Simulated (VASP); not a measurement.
# H16SO10 in VASP: further runs, part 2 of 2

VASP 6.6.1. The steps go on from the part before.

### Step 4. Single point, r2SCAN

Contents of POSCAR:

```
H16SO10
1.0
    6.7968840000      0.0000000000      0.0000000000
    0.0000000000      6.7968840000      0.0000000000
    0.0000000000      0.0000000000      6.7968840000
O H S
10 16 1
Direct
    0.2064967291      0.3948648067      0.8346812968
    0.3719387520      0.6831296860      1.0870882812
    0.1948175631      0.9365404047      0.8188405278
    0.4212319132      0.0252013536      0.3745847469
    0.6974341108      0.8311004291      0.6401413267
    0.8503180849      0.2061557248      0.8885906377
    0.7838689154      0.6416213980      0.1801105354
    0.1349927371      0.6716855459      0.4910862664
    1.0002564013      0.2284970784      0.3388197646
    0.7148724413      0.3649747218      0.5115950451
    0.1879128270      0.4676265175      0.7132785455
    0.0768187085      0.3374427839      0.8623703487
    0.3292234617      0.7845754506      0.9933102708
    0.3238058185      0.5636923943      1.0220108621
    0.1924383305      0.8700972482      0.6919396245
    0.2440658906      1.0677274178      0.7945576599
    0.2989150622      0.0975311422      0.3802994851
    0.3970709234     -0.0785039353      0.2804719754
    0.5924974400      0.8968889423      0.5690086915
    0.6763826911      0.6932654654      0.6129189792
    0.7669706338      0.2523847630      0.7830102665
    0.8857953072      0.0738005905      0.8494647558
    0.8554852938      0.6651892074      0.0598839097
    0.6455205938      0.6572630076      0.1435385551
    0.0022558903      0.6989899306      0.4472456956
    0.2094638849      0.6580663108      0.3702046915
    0.7947239947      0.2821224140      0.3314834545
```

Contents of INCAR.step1:

```
PREC = Accurate ; ENCUT = 520
ISMEAR = -1 ; SIGMA = 0.05
LREAL = Auto ; LASPH = True
NELM = 60 ; NBANDS = 60
GGA = PE ; ALGO = Normal
EDIFF = 1E-4 ; LWAVE = True
LCHARG = False
```

Contents of INCAR.step2:

```
PREC = Accurate ; ENCUT = 520
EDIFF = 1E-7 ; ISMEAR = -1
SIGMA = 0.05 ; LREAL = Auto
LASPH = True ; NELM = 60
ALGO = Normal ; ISIF = 2
LWAVE = False ; LCHARG = False
METAGGA = R2SCAN ; LMIXTAU = True
NBANDS = 60 ; ISTART = 1
```

Contents of KPOINTS:

```
Automatic mesh
0
Gamma
  1 1 1
```

Potentials or basis: VASP PAW PBE potentials, release 64 (O, H, S).

Started as:

```
$ cat potpaw_PBE.64/O/POTCAR potpaw_PBE.64/H/POTCAR potpaw_PBE.64/S/POTCAR > POTCAR
$ cp INCAR.step1 INCAR
$ mpirun -np 1 vasp_gam > vasp.out
$ cp INCAR.step2 INCAR
$ mpirun -np 1 vasp_gam > vasp.out
```

OUTCAR:

```text
PREC = Accurate
   ENCUT = 520
   EDIFF = 1E-7
   ISMEAR = -1
   LREAL = Auto
   LASPH = True
   NELM = 60
   ISIF = 2
   METAGGA = R2SCAN
   ISTART = 1

 ion  position               nearest neighbor table
   1  0.206  0.395  0.835-  11 0.97  12 0.98
   2  0.372  0.683  0.087-  14 0.98  13 0.98
   3  0.195  0.937  0.819-  16 0.97  15 0.97
   4  0.421  0.025  0.375-  18 0.97  17 0.97
   5  0.697  0.831  0.640-  20 0.97  19 0.97
   6  0.850  0.206  0.889-  21 0.97  22 0.97
   7  0.784  0.642  0.180-  23 0.96  24 0.98
   8  0.135  0.672  0.491-  25 0.97  26 0.97
   9  0.000  0.228  0.339-  27 1.44
  10  0.715  0.365  0.512-  27 1.45
  11  0.188  0.468  0.713-   1 0.97
  12  0.077  0.337  0.862-   1 0.98
  13  0.329  0.785  0.993-   2 0.98
  14  0.324  0.564  0.022-   2 0.98
[... 10 lines left out ...]
  25  0.002  0.699  0.447-   8 0.97
  26  0.209  0.658  0.370-   8 0.97
  27  0.795  0.282  0.331-   9 1.44  10 1.45

  LATTYP: Found a simple cubic cell.
 ALAT       =     6.7968840000

  Lattice vectors:

 A1 = (   6.7968840000,   0.0000000000,   0.0000000000)
 A2 = (   0.0000000000,   6.7968840000,   0.0000000000)
 A3 = (   0.0000000000,   0.0000000000,   6.7968840000)

Analysis of symmetry for initial positions (statically):
=====================================================================
 Subroutine PRICEL returns:
 Original cell was already a primitive cell.

 Routine SETGRP: Setting up the symmetry group for a
 simple cubic supercell.

 Subroutine GETGRP returns: Found  1 space group operations
 (whereof  1 operations were pure point group operations)
 out of a pool of 48 trial point group operations.

The static configuration has the point symmetry C_1 .

Analysis of symmetry for dynamics (positions and initial velocities):
=====================================================================
 Subroutine PRICEL returns:
 Original cell was already a primitive cell.

 Routine SETGRP: Setting up the symmetry group for a
 simple cubic supercell.

 Subroutine GETGRP returns: Found  1 space group operations
 (whereof  1 operations were pure point group operations)
 out of a pool of 48 trial point group operations.

The dynamic configuration has the point symmetry C_1 .

 Subroutine INISYM returns: Found  1 space group operations
 (whereof  1 operations are pure point group operations),
 and found     1 'primitive' translations

----------------------------------------------------------------------------------------

                                     Primitive cell

  volume of cell :     313.9999

  direct lattice vectors                    reciprocal lattice vectors
     6.796884000  0.000000000  0.000000000     0.147126242  0.000000000  0.000000000
     0.000000000  6.796884000  0.000000000     0.000000000  0.147126242  0.000000000
     0.000000000  0.000000000  6.796884000     0.000000000  0.000000000  0.147126242

  length of vectors
     6.796884000  6.796884000  6.796884000     0.147126242  0.147126242  0.147126242

  position of ions in fractional coordinates (direct lattice)
     0.206496729  0.394864807  0.834681297
     0.371938752  0.683129686  0.087088281
     0.194817563  0.936540405  0.818840528
     0.421231913  0.025201354  0.374584747
     0.697434111  0.831100429  0.640141327
     0.850318085  0.206155725  0.888590638
[... 19 lines left out ...]
     0.209463885  0.658066311  0.370204691
     0.794723995  0.282122414  0.331483455

  ion indices of the primitive-cell ions
   primitive index   ion index
                 1           1
                 2           2
                 3           3
                 4           4
                 5           5
                 6           6
[... 19 lines left out ...]
                26          26
                27          27

----------------------------------------------------------------------------------------

 KPOINTS: Automatic mesh

Automatic generation of k-mesh.
 Grid dimensions read from file:
 generate k-points for:    1    1    1

 Generating k-lattice:

  Cartesian coordinates                     Fractional coordinates (reciprocal lattice)
     0.147126242  0.000000000  0.000000000     1.000000000  0.000000000  0.000000000
     0.000000000  0.147126242  0.000000000     0.000000000  1.000000000  0.000000000
     0.000000000  0.000000000  0.147126242     0.000000000  0.000000000  1.000000000

  Length of vectors
     0.147126242  0.147126242  0.147126242

  Shift w.r.t. Gamma in fractional coordinates (k-lattice)
     0.000000000  0.000000000  0.000000000

 Subroutine IBZKPT returns following result:
 ===========================================

 Found      1 irreducible k-points:

 Following reciprocal coordinates:
            Coordinates               Weight
  0.000000  0.000000  0.000000      1.000000
   k-points           NKPTS =      1   k-points in BZ     NKDIM =      1   number of bands    NBANDS=     60
   number of dos      NEDOS =    301   number of ions     NIONS =     27
   total plane-waves  NPLWV = 157464
   dimension x,y,z NGX =    54 NGY =   54 NGZ =   54
   dimension x,y,z NGXF=   108 NGYF=  108 NGZF=  108
   ions per type =              10  16   1
   NGX,Y,Z   is equivalent  to a cutoff of  13.21, 13.21, 13.21 a.u.
   NGXF,Y,Z  is equivalent  to a cutoff of  26.42, 26.42, 26.42 a.u.
 SYSTEM =  unknown system
   PREC   = accura    normal or accurate (medium, high low for compatibility)
   ISTART =      1    job   : 0-new  1-cont  2-samecut
   ICHARG =      0    charge: 1-file 2-atom 10-const
   ISPIN  =      1    spin polarized calculation?
   LNONCOLLINEAR =      F non collinear calculations
   LSORBIT =      F    spin-orbit coupling
   LASPH  =      T    aspherical Exc in radial PAW
   ENCUT  =  520.0 eV  38.22 Ry    6.18 a.u.  12.64 12.64 12.64*2*pi/ulx,y,z
   NELM   =     60;   NELMIN=  2; NELMDL=  0     # of ELM steps
   EDIFF  = 0.1E-06   stopping-criterion for ELM
   LREAL  =      T    real-space projection
   EDIFFG = 0.1E-05   stopping-criterion for IOM
   NSW    =      0    number of steps for IOM
   IBRION =     -1    ionic relax: 0-MD 1-quasi-New 2-CG
   NFREE  =      0    steps in history (QN), initial steepest desc. (CG)
   ISIF   =      2    stress and relaxation
   ISYM   =      2    0-nonsym 1-usesym 2-fastsym
   POTIM  = 0.5000    time-step for ionic-motion
   TEBEG  =    0.0;   TEEND  =   0.0 temperature during run
   PSTRESS=    0.0 pullay stress
   NELECT =      82.0000    total number of electrons
   NUPDOWN=      -1.0000    fix difference up-down
   EMIN   =  10.00;   EMAX   =-10.00  energy-range for DOS
   EFERMI =   0.00;   METHOD = LEGACY
   ISMEAR =    -1;   SIGMA  =   0.05  broadening in eV -4-tet -1-fermi 0-gaus
   EFERMI_NEDOS =   21; number of points for ismear=-14 and -15
   IALGO  =     38    algorithm
   IMIX   =      4    mixing-type and parameters
     AMIX     =   0.40;   BMIX     =  1.00
     AMIX_MAG =   1.60;   BMIX_MAG =  1.00
  volume/ion in A,a.u.               =      11.63        78.48
  Fermi-wavevector in a.u.,A,eV,Ry     =   1.046413  1.977433 14.898096  1.094979
  Thomas-Fermi vector in A             =   2.181250
   LORBIT       =      0    0 simple, 1 ext, 2 COOP (PROOUT), +10 PAW based schemes
   METAGGA = R2SCAN    functional components
   LHFCALC =     F    Hartree Fock is set to
   AEXX    =    0.0000 exact exchange contribution
   IVDW    =     0    specifies the selected vdW correction
   LEPSILON=     F    determine dielectric tensor
   LRPA    =     F    only Hartree local field effects (RPA)
 non-spin polarized calculation
  energy-cutoff  :      520.00
  volume of cell :      314.00
 maximum number of plane-waves:      4193
 NGX is ok and might be reduce to    50

 number of electron      81.9999997 magnetization

 Free energy of the ion-electron system (eV)
  ---------------------------------------------------
  ext. energy  EPLUGINS =         0.00000000
  ---------------------------------------------------
  free energy    TOTEN  =      -149.51631390 eV

  energy without entropy =     -149.51631390  energy(sigma->0) =     -149.51631390

 E-fermi :  -2.7935     XC(G=0):  -7.0617

 val. band max:       -4.0118085972   @ k =   0.0000   0.0000   0.0000
 cond. band min:      -0.3455615884   @ k =   0.0000   0.0000   0.0000
 fundamental gap:      3.6662470087
 Fermi energy:        -2.7935041955

 k-point     1 :       0.0000    0.0000    0.0000
  band No.  band energies     occupation
      1     -26.4650      2.00000
      2     -23.9635      2.00000
      3     -23.8130      2.00000
      4     -23.6303      2.00000
      5     -23.5678      2.00000
      6     -23.4774      2.00000
[... 45 lines left out ...]
     52       6.4802      0.00000
     53       6.9763      0.00000
 [bands above 53 left out]

------------------------ aborting loop because EDIFF is reached ----------------------------------------

  FORCE on cell =-STRESS in cart. coord.  units (eV):
  Direction    XX          YY          ZZ          XY          YZ          ZX
  --------------------------------------------------------------------------------------
  -------------------------------------------------------------------------------------
  Total       -2.5759230     -1.8767122     -2.5910531      0.6435207     -0.3022476     -0.4710537
  in kB      -13.1435866     -9.5758800    -13.2207876      3.2835491     -1.5422111     -2.4035405
  external PRESSURE =     -11.9800847 kB  Pullay stress =       0.0000000 kB

 VOLUME and BASIS-vectors are now :
 -----------------------------------------------------------------------------
  energy-cutoff  :      520.00
  volume of cell :      314.00
      direct lattice vectors                 reciprocal lattice vectors
     6.796884000  0.000000000  0.000000000     0.147126242  0.000000000  0.000000000
     0.000000000  6.796884000  0.000000000     0.000000000  0.147126242  0.000000000
     0.000000000  0.000000000  6.796884000     0.000000000  0.000000000  0.147126242

 POSITION                                       TOTAL-FORCE (eV/Angst)
 -----------------------------------------------------------------------------------
      1.40353      2.68385      5.67323         0.068132      0.007087      0.097247
      2.52802      4.64315      0.59193         0.063933      0.012755      0.117391
      1.32415      6.36556      5.56556         0.018172     -0.075821      0.085718
      2.86306      0.17129      2.54601         0.127788      0.016883      0.095854
      4.74038      5.64889      4.35097         0.100727     -0.064127      0.042761
      5.77951      1.40122      6.03965         0.032109      0.089367      0.095613
[... 19 lines left out ...]
      1.42370      4.47280      2.51624         0.125759     -0.010110     -0.100318
      5.40165      1.91755      2.25305         0.127913      0.099355      0.276883
 -----------------------------------------------------------------------------------
    total drift:                                0.004188      0.000977     -0.003901

  FREE ENERGIE OF THE ION-ELECTRON SYSTEM (eV)
  ---------------------------------------------------
  free  energy   TOTEN  =      -149.5163139023 eV

  energy  without entropy=     -149.5163139022  energy(sigma->0) =     -149.51631390
```

Wall time 2.4 min (1 thread of AMD EPYC 7R13 (Zen 3), shared host); peak memory 0.37 GiB.

What came out:

```yaml
Free_energy: -149.5163 eV
Pressure: -1.2 GPa
Largest_force: 0.367 eV/Å
```

Forces in eV/Å, atoms in the order of the input:
```
O    0.068  0.007  0.097
O    0.064  0.013  0.117
O    0.018 -0.076  0.086
O    0.128  0.017  0.096
O    0.101 -0.064  0.043
O    0.032  0.089  0.096
O    0.044 -0.061  0.102
O    0.039  0.019  0.099
O   -0.256  0.051  0.002
O    0.162 -0.169 -0.283
H    0.010  0.100 -0.136
H   -0.125 -0.084  0.062
H   -0.057  0.165 -0.087
H   -0.049 -0.169 -0.038
H   -0.042 -0.130 -0.113
H    0.046  0.157  0.034
H   -0.126  0.135  0.030
H    0.025 -0.165 -0.120
H   -0.095  0.154 -0.094
H    0.028 -0.079  0.031
H   -0.080  0.104 -0.136
H    0.093 -0.165  0.014
H    0.097 -0.006 -0.104
H   -0.185  0.030 -0.015
H   -0.193  0.036  0.041
H    0.126 -0.010 -0.100
S    0.128  0.099  0.277
```

Stress tensor (GPa, compression positive):
```
-1.31  0.33 -0.24
 0.33 -0.96 -0.15
-0.24 -0.15 -1.32
```

Caveat: the k points lie up to 0.92 Å⁻¹ apart, too coarse for converged energies, forces and pressures; the PAW data sets were made with another functional, which shifts forces and pressure a little.

### Step 5. Single point, r2SCAN

This run uses another cell than the first one, of 11.66 Å³/atom.

Contents of POSCAR:

```
H16SO10
1.0
    6.8029290000      0.0000000000      0.0000000000
    0.0000000000      6.8029290000      0.0000000000
    0.0000000000      0.0000000000      6.8029290000
O H S
10 16 1
Direct
    0.1985027332      0.4222004963      0.8480905798
    0.3943448476      0.6989783371      1.0582206576
    0.1657227350      0.9327746916      0.8285401773
    0.4610220098     -0.0210644562      0.3655778268
    0.7335369809      0.8338761142      0.5997416701
    0.8554256556      0.2082044366      0.8902341918
    0.7870433456      0.6207032294      0.1664136139
    0.1161999486      0.7021240410      0.4762360448
    0.9753592901      0.1984439350      0.3448661599
    0.7067690990      0.3670477819      0.5103978007
    0.1870811822      0.4589199740      0.7088270361
    0.0679413235      0.3721926247      0.8911014653
    0.3632552978      0.7893952737      0.9566614616
    0.3226698382      0.5852773122      1.0051699790
    0.1608718833      0.8684200585      0.6972731892
    0.2027215042      1.0632038053      0.8109007164
    0.3589483295      0.0770109463      0.3753236290
    0.4508352211     -0.0897113582      0.2405875469
    0.6152790952      0.8799004076      0.5398263013
    0.7140159775      0.7019770455      0.6429730488
    0.7778708259      0.2193907948      0.7754600996
    0.9307755527      0.0867861476      0.8590417451
    0.8649362650      0.6525130572      0.0517130195
    0.6490292637      0.6325216682      0.1253577687
   -0.0283113347      0.7175879684      0.4613747990
    0.1684127528      0.7322581200      0.3438518909
    0.7844268256      0.2838630243      0.3310779813
```

Contents of INCAR.step1:

```
SYSTEM = H16SO10
ALGO     = Normal         ! electronic algorithm
EDIFF    = 1E-5           ! SCF threshold, eV
ENCUT    = 1100           ! plane-wave cutoff, eV
GGA      = PE             ! functional
GGA_COMPAT= .FALSE.      
ISMEAR   = -1             ! smearing method
LASPH    = .TRUE.         ! aspherical terms in the spheres
LCHARG   = .FALSE.        ! write CHGCAR
LREAL    = Auto         
LWAVE    = .TRUE.         ! write WAVECAR
NBANDS   = 60             ! bands
NELM     = 120            ! most SCF steps
PREC     = Accurate       ! precision mode
SIGMA    = 0.05           ! smearing width, eV
```

Contents of INCAR.step2:

```
SYSTEM = H16SO10
ALGO     = Normal         ! electronic algorithm
EDIFF    = 1E-6           ! SCF threshold, eV
ENCUT    = 1100           ! plane-wave cutoff, eV
GGA_COMPAT= .FALSE.      
ISIF     = 2              ! what is computed and relaxed
ISMEAR   = -1             ! smearing method
ISTART   = 1            
LASPH    = .TRUE.         ! aspherical terms in the spheres
LCHARG   = .FALSE.        ! write CHGCAR
LMIXTAU  = .TRUE.       
LREAL    = Auto         
LWAVE    = .FALSE.        ! write WAVECAR
METAGGA  = R2SCAN         ! meta-GGA
NBANDS   = 60             ! bands
NELM     = 120            ! most SCF steps
PREC     = Accurate       ! precision mode
SIGMA    = 0.05           ! smearing width, eV
```

Contents of KPOINTS:

```
k-points
0
G
  1 1 1
  0 0 0
```

Potentials or basis: VASP PAW PBE potentials, release 64 (O_h, H_h, S).

Started as:

```
$ cat potpaw_PBE.64/O_h/POTCAR potpaw_PBE.64/H_h/POTCAR potpaw_PBE.64/S/POTCAR > POTCAR
$ cp INCAR.step1 INCAR
$ mpirun -np 1 vasp_gam > vasp.out
$ cp INCAR.step2 INCAR
$ mpirun -np 1 vasp_gam > vasp.out
```

Run time: 7.2 min. Hardware: 1 thread of Intel Xeon Platinum 8488C (Sapphire Rapids), shared host; peak memory 1.1 GiB.

Results (log left out):

```
Free energy   : -149.7203 eV
Pressure      : -0.3 GPa
Largest force : 2.188 eV/Å
```

Forces in eV/Å, atoms in the order of the input:
```
O   -0.403 -0.117 -0.234
O    0.390 -0.942  0.733
O   -0.525 -2.086 -0.402
O    0.026  0.320 -0.007
O    1.355  0.090  0.710
O    1.135 -1.030  0.551
O    0.057  0.147 -0.104
O   -0.586  0.214 -0.893
O    0.604  0.010  0.070
O    0.130 -0.053 -0.048
H   -0.182 -0.075  0.763
H    0.421  0.093 -0.659
H   -0.344  1.173 -0.753
H    0.045 -0.277  0.130
H   -0.072  0.423  0.405
H    0.750  1.816 -0.475
H   -0.034 -0.249 -0.299
H   -0.279  0.071  0.268
H   -0.750  0.022 -0.551
H   -0.408 -0.373  0.031
H   -0.770  0.470 -0.929
H   -0.513  0.571  0.508
H   -0.175 -0.071  0.109
H    0.189  0.127 -0.091
H    0.871  0.133  0.086
H   -0.255 -0.274  1.096
S   -0.674 -0.134 -0.014
```

Stress tensor (GPa, compression positive):
```
-0.26  0.25  1.12
 0.25  0.48 -1.15
 1.12 -1.15 -1.08
```

Levels at points of the mesh, in eV from the Fermi level:
| k point | band 38 | band 39 | band 40 | band 41 | band 42 | band 43 | band 44 | band 45 |
| --- | --- | --- | --- | --- | --- | --- | --- | --- |
| (0.00, 0.00, 0.00) | -1.69 | -1.62 | -1.43 | -1.27 | 2.76 | 4.32 | 6.84 | 6.97 |

Caveat: the k points lie up to 0.92 Å⁻¹ apart, too coarse for converged energies, forces and pressures; the atoms stand as in a frame of molecular dynamics; the PAW data sets were made with another functional, which shifts forces and pressure a little.

### Step 6. Summary

```csv
potentials or basis,cell,cutoff (eV),pressure (GPa),largest force (eV/Å)
"VASP PAW PBE potentials, release 64 (O, H, S)","a = 6.797 Å, 27 atoms, atomic positions A",520,0.3,2.32
"VASP PAW PBE potentials, release 64 (O, H, S)","a = 6.797 Å, 27 atoms, atomic positions B",520,-1.2,1.93
"VASP PAW PBE potentials, release 64 (O, H, S)","a = 6.797 Å, 27 atoms, atomic positions C",520,-1.2,0.37
"VASP PAW PBE potentials, release 64 (O_h, H_h, S)","a = 6.803 Å, 27 atoms, atomic positions D",1100,-0.3,2.19
```

Alike in all rows: task single point; level r2SCAN; no spin polarisation; k mesh 1 × 1 × 1; smearing fermi-dirac 0.05 eV.

Caveats: all runs use coarse meshes; the PAW data sets were made with another functional, which shifts forces and pressure a little; the atoms stand as in a frame of molecular dynamics (at least some runs).

Total energies depend on the potentials used, so only differences within one code and one set of settings carry meaning.
